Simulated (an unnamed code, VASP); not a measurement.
## W2N: VASP beside the unnamed code

INCAR

```
SYSTEM = W2N
ALGO = Normal
EDIFF = 1E-6
ENCUT = 600
GGA = PE
GGA_COMPAT = .FALSE.
ISIF = 2
ISMEAR = 0
LASPH = .TRUE.
LCHARG = .TRUE.
LELF = .TRUE.
LREAL = .FALSE.
LVHAR = .TRUE.
LWAVE = .FALSE.
NBANDS = 60
NELM = 120
PREC = Accurate
SIGMA = 0.1
```

KPOINTS

```
k-points
0
G
  9 9 1
  0 0 0
```

The input POSCAR:

```
W2N
1.0
    2.8352056400      0.0000000000      0.0000000000
   -1.4176028200      2.4553601100      0.0000000000
    0.0000000000      0.0000000000     17.6566570000
W N
6 3
Direct
    0.0000000000      0.0000000000      0.0756870000
    0.0000000000      0.0000000000      0.9243130000
    0.3333333300      0.6666666700      0.2620270000
    0.6666666700      0.3333333300      0.7379730000
    0.3333333300      0.6666666700      0.4172000000
    0.6666666700      0.3333333300      0.5828000000
    0.0000000000      0.0000000000      0.5000000000
    0.3333333300      0.6666666700      0.1503330000
    0.6666666700      0.3333333300      0.8496670000
```

Input for the unnamed code:

```yaml
crystal:
  lattice:
    - [2.83520564, 0.0, 0.0]
    - [-1.41760282, 2.45536011, 0.0]
    - [0.0, 0.0, 17.656657]
  atoms:
    - { symbol: W, position: [0.0, 0.0, 0.075687] }
    - { symbol: W, position: [0.0, 0.0, 0.924313] }
    - { symbol: W, position: [0.33333333, 0.66666667, 0.262027] }
    - { symbol: W, position: [0.66666667, 0.33333333, 0.737973] }
    - { symbol: W, position: [0.33333333, 0.66666667, 0.4172] }
    - { symbol: W, position: [0.66666667, 0.33333333, 0.5828] }
    - { symbol: "N", position: [0.0, 0.0, 0.5] }
    - { symbol: "N", position: [0.33333333, 0.66666667, 0.150333] }
    - { symbol: "N", position: [0.66666667, 0.33333333, 0.849667] }
basis:
  ecutwfc: 420
kpoints:
  mp_grid: { grid: [9, 9, 1] }
hamiltonian:
  xc: pbe
  pseudopotentials: { kind: paw, paw: { folder: soft_1 } }
scf:
  occupations: { method: gaussian, width: 0.1 }
output:
  forces: true
  stress: true
  eigenvalues: true
```

Alike in both runs: task single point; functional PBE; k mesh 9 × 9 × 1; occupations gaussian, width 0.1 eV; no spin polarisation.

```csv
,VASP,unnamed code
version,VASP 6.6.1,unnamed code
potentials or method,"VASP PAW PBE potentials, release 64 (W_sv, N)","scalar-relativistic, plane waves, PAW"
plane-wave cutoff (eV),600,420
valence electrons in the cell,99,99
```

```tsv
	VASP	unnamed code	unnamed code less VASP
gap on the k mesh at the Fermi level (eV)	none	none	-
pressure (GPa)	-0.9	-1.8	-0.84
traceless stress, the component that is largest in VASP (GPa)	-0.21	-0.43	-0.225
rms of the force components (eV/Å)	0.111	0.087	-0.0244
```

Atom by atom the forces differ by 0.035 eV/Å (rms over components). A gap of «none» marks a metal or a gap that the smearing closes.

Spin-orbit coupling is off throughout.

How long it took:

|  | VASP | unnamed code |
| --- | --- | --- |
| wall time | not given | 0.7 s |
| run on | 1 core | 8 threads |
| processor | virtual AMD Turin | Intel Xeon 6975P-C (Granite Rapids) |
| launch command | `mpirun -np 1 vasp_std > vasp.out` | `dft run input.yaml --threads 8 --pin off --max-ram 24576MiB --backend cpu --events-out ev --progress --plain --runs-dir out` |

Each time is that of a single run on a host shared with other jobs, which can slow it. A run may also have computed things that aren't shown. The unnamed code was a development build. These times show the scale of the cost.
